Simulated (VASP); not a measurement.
# Ti (P1) in VASP: single point with PBE

Aim: the single point of Ti with PBE.

Everything below comes from runs of VASP 6.6.1. Logs are shortened: lines on timing, memory, paths and dates and some standing lists are left out, and cuts for length are marked.

## (1) The cell of the first run

The typed cell holds 4 atoms: a = 2.910 Å, b = 5.025 Å, c = 5.343 Å, α = 118.47°, β = 106.45°, γ = 88.56°.

## (2) Single point, PBE (atoms moved at random and the cell strained at random)

INCAR

```
SYSTEM = Ti
  PREC = Accurate
  ENCUT = 550
  EDIFF = 1E-6
  ISMEAR = 0
  SIGMA = 0.15
  LREAL = .False.
  LASPH = .True.
  NELM = 120
  ALGO = Normal
  ISIF = 2
  LWAVE = .False.
  LCHARG = .False.
  GGA = PE
  NBANDS = 32
  GGA_COMPAT = .False.
  KPAR = 8
```

KPOINTS

```
regular mesh
0
Gamma
  12 12 12
  0 0 0
```

POSCAR

```
Ti
1.0
   -2.9096859606      0.0366071069     -0.0015319516
   -0.0634053692      5.0243984483     -0.0008945502
    1.4841210783     -2.5296853737     -4.4664919040
Ti
4
Direct
    0.8445961243      0.2273123861      0.7510353209
    0.4281519399      0.7059743015      0.7476348093
    0.1286926675      0.7724848811      0.2505962441
    0.5985592684      0.2942284313      0.2507336257
```

Potentials or basis: VASP PAW PBE potentials, release 64 (Ti_sv).

Run with:

```console
cat potpaw_PBE.64/Ti_sv/POTCAR > POTCAR
mpirun -np 8 vasp_std > vasp.out
```

OUTCAR:

```text
SYSTEM = Ti
   PREC = Accurate
   ENCUT = 550
   EDIFF = 1E-6
   ISMEAR = 0
   LREAL = .False.
   LASPH = .True.
   NELM = 120
   ISIF = 2
   GGA = PE

 ion  position               nearest neighbor table
   1  0.845  0.227  0.751-   2 2.67   3 2.68   4 2.74   4 2.81   4 2.82   3 2.82   3 2.90   2 2.90

   2  0.428  0.706  0.748-   4 2.65   1 2.67   3 2.73   3 2.75   4 2.82   1 2.90
   3  0.129  0.772  0.251-   1 2.68   2 2.73   4 2.73   2 2.75   1 2.82   4 2.89   1 2.90
   4  0.599  0.294  0.251-   2 2.65   3 2.73   1 2.74   1 2.81   2 2.82   1 2.82   3 2.89

  LATTYP: Found a triclinic cell.
 ALAT       =     5.3475083907
 B/A-ratio  =     1.6709486217
 C/A-ratio  =     0.9396523047
 COS(alpha) =     0.0003678187
 COS(beta)  =     0.4769890134
 COS(gamma) =     0.8359386324

  Lattice vectors:

 A1 = (   1.4889702515,  -2.5313201815,   4.4689184058)
 A2 = (   0.0048491732,  -0.0016348078,   8.9354103098)
 A3 = (   0.0634053692,  -5.0243984483,   0.0008945502)

Analysis of symmetry for initial positions (statically):
=====================================================================
 Subroutine PRICEL returns:
 Original cell was already a primitive cell.

 Routine SETGRP: Setting up the symmetry group for a
 triclinic supercell.

 Subroutine GETGRP returns: Found  1 space group operations
 (whereof  1 operations were pure point group operations)
 out of a pool of  2 trial point group operations.

The static configuration has the point symmetry C_1 .

Analysis of symmetry for dynamics (positions and initial velocities):
=====================================================================
 Subroutine PRICEL returns:
 Original cell was already a primitive cell.

 Routine SETGRP: Setting up the symmetry group for a
 triclinic supercell.

 Subroutine GETGRP returns: Found  1 space group operations
 (whereof  1 operations were pure point group operations)
 out of a pool of  2 trial point group operations.

The dynamic configuration has the point symmetry C_1 .

 Subroutine INISYM returns: Found  1 space group operations
 (whereof  1 operations are pure point group operations),
 and found     1 'primitive' translations

----------------------------------------------------------------------------------------

                                     Primitive cell

[... 92 lines left out ...]
   ENCUT  =  550.0 eV  40.42 Ry    6.36 a.u.   5.56  9.61 10.22*2*pi/ulx,y,z
   NELM   =    120;   NELMIN=  2; NELMDL= -5     # of ELM steps
   EDIFF  = 0.1E-05   stopping-criterion for ELM
   LREAL  =      F    real-space projection
   EDIFFG = 0.1E-04   stopping-criterion for IOM
   NSW    =      0    number of steps for IOM
   IBRION =     -1    ionic relax: 0-MD 1-quasi-New 2-CG
   NFREE  =      0    steps in history (QN), initial steepest desc. (CG)
   ISIF   =      2    stress and relaxation
   ISYM   =      2    0-nonsym 1-usesym 2-fastsym
   POTIM  = 0.5000    time-step for ionic-motion
   TEBEG  =    0.0;   TEEND  =   0.0 temperature during run
   PSTRESS=    0.0 pullay stress
   NELECT =      48.0000    total number of electrons
   NUPDOWN=      -1.0000    fix difference up-down
   EMIN   =  10.00;   EMAX   =-10.00  energy-range for DOS
   EFERMI =   0.00;   METHOD = LEGACY
   ISMEAR =     0;   SIGMA  =   0.15  broadening in eV -4-tet -1-fermi 0-gaus
   EFERMI_NEDOS =   21; number of points for ismear=-14 and -15
   IALGO  =     38    algorithm
   IMIX   =      4    mixing-type and parameters
     AMIX     =   0.40;   BMIX     =  1.00
     AMIX_MAG =   1.60;   BMIX_MAG =  1.00
  volume/ion in A,a.u.               =      16.33       110.17
  Fermi-wavevector in a.u.,A,eV,Ry     =   1.477429  2.791937 29.698761  2.182797
  Thomas-Fermi vector in A             =   2.591834
   LORBIT       =      0    0 simple, 1 ext, 2 COOP (PROOUT), +10 PAW based schemes
   GGA     = PE    functional components
   LHFCALC =     F    Hartree Fock is set to
   AEXX    =    0.0000 exact exchange contribution
   IVDW    =     0    specifies the selected vdW correction
   LEPSILON=     F    determine dielectric tensor
   LRPA    =     F    only Hartree local field effects (RPA)
 non-spin polarized calculation
 Gauss-broadening in eV      SIGMA  =   0.15
  energy-cutoff  :      550.00
  volume of cell :       65.30
 maximum number of plane-waves:      1938
 NGX is ok and might be reduce to    24

 number of electron      47.9999999 magnetization

 Free energy of the ion-electron system (eV)
  ---------------------------------------------------
  ext. energy  EPLUGINS =         0.00000000
  ---------------------------------------------------
  free energy    TOTEN  =       -31.06308898 eV

  energy without entropy =      -31.00737125  energy(sigma->0) =      -31.03523011

 E-fermi :   8.9421     XC(G=0): -11.7805

 val. band max:        8.9413623965   @ k =   0.2500  -0.4167   0.0833
 cond. band min:       8.9422660217   @ k =   0.1667  -0.4167   0.0833
 fundamental gap:      0.0009036251
 Fermi energy:         8.9421107975

 k-point     1 :       0.0000    0.0000    0.0000
  band No.  band energies     occupation
      1     -47.7495      2.00000
      2     -47.5625      2.00000
      3     -47.5524      2.00000
      4     -47.5379      2.00000
      5     -24.4429      2.00000
      6     -24.3426      2.00000
[... 829 lines left out ...]
     31      11.2654      0.00000
     32      11.6118      0.00000

 [... further k-points ...]

------------------------ aborting loop because EDIFF is reached ----------------------------------------

  FORCE on cell =-STRESS in cart. coord.  units (eV):
  Direction    XX          YY          ZZ          XY          YZ          ZX
  --------------------------------------------------------------------------------------
  -------------------------------------------------------------------------------------
  Total        2.1335964      3.5824288      4.2746794      1.2690203     -0.2255892      0.0401239
  in kB       52.3452461     87.8906244    104.8741676     31.1339024     -5.5345615      0.9843917
  external PRESSURE =      81.7033460 kB  Pullay stress =       0.0000000 kB

 VOLUME and BASIS-vectors are now :
 -----------------------------------------------------------------------------
  energy-cutoff  :      550.00
  volume of cell :       65.30
      direct lattice vectors                 reciprocal lattice vectors
    -2.909685961  0.036607107 -0.001531952    -0.343675690 -0.004356906 -0.111728566
    -0.063405369  5.024398448 -0.000894550     0.002563066  0.199041227 -0.111879253
     1.484121078 -2.529685374 -4.466491904     0.000117363 -0.000038370 -0.223828628

 POSITION                                       TOTAL-FORCE (eV/Angst)
 -----------------------------------------------------------------------------------
     -1.35729     -0.72686     -3.35599        -0.590428     -0.583830      0.299182
     -0.18097      1.67149     -3.34059         0.791120      0.419351     -0.425155
     -0.05152      3.25205     -1.12017         0.166367      0.656300     -0.208312
     -1.38816      0.86596     -1.12108        -0.367059     -0.491822      0.334286
 -----------------------------------------------------------------------------------
    total drift:                                0.000055      0.000616     -0.000125

  FREE ENERGIE OF THE ION-ELECTRON SYSTEM (eV)
  ---------------------------------------------------
  free  energy   TOTEN  =       -31.0630889779 eV

  energy  without entropy=      -31.0073712462  energy(sigma->0) =      -31.03523011
```

stdout:

```text
POSCAR found type information on POSCAR Ti
 POSCAR found :  1 types and       4 ions
 scaLAPACK will be used
 -----------------------------------------------------------------------------
|                                                                             |
|           W    W    AA    RRRRR   N    N  II  N    N   GGGG   !!!           |
|           W    W   A  A   R    R  NN   N  II  NN   N  G    G  !!!           |
|           W    W  A    A  R    R  N N  N  II  N N  N  G       !!!           |
|           W WW W  AAAAAA  RRRRR   N  N N  II  N  N N  G  GGG   !            |
|           WW  WW  A    A  R   R   N   NN  II  N   NN  G    G                |
|           W    W  A    A  R    R  N    N  II  N    N   GGGG   !!!           |
|                                                                             |
|     For optimal performance we recommend to set                             |
|     This setting can greatly improve the performance of VASP for DFT.       |
|     The default, NCORE=1 might be grossly inefficient on modern             |
|     multi-core architectures or massively parallel machines. Do your        |
|     Unfortunately you need to use the default for GW and RPA                |
|     calculations (for HF NCORE is supported but not extensively tested      |
|     yet).                                                                   |
|                                                                             |
 -----------------------------------------------------------------------------

 LDA part: xc-table for (Slater+PW92), standard interpolation
 POSCAR, INCAR and KPOINTS ok, starting setup
 FFT: planning ... GRIDC
 FFT: planning ... GRID_SOFT
 FFT: planning ... GRID
 WAVECAR not read
 entering main loop
```

Wall time 6.6 min (8 MPI ranks of Intel Xeon Platinum 8259CL at 2.50GHz (Skylake/Cascade Lake), shared host); peak memory 1.3 GiB.

What came out:

```yaml
Free_energy: -31.0631 eV
Pressure: 8.2 GPa
Largest_force: 0.991 eV/Å
Band_gap_on_the_k_mesh: zero (bands 24 and 25 overlap by 1.16 eV)
```

Forces in eV/Å, atoms in the order of the input:
```
Ti  -0.590 -0.584  0.299
Ti   0.791  0.419 -0.425
Ti   0.166  0.656 -0.208
Ti  -0.367 -0.492  0.334
```

Caveat: the cell differs from its parent crystal (atoms moved at random and the cell strained at random); the stress differs along the axes, from 5 to 10 GPa.
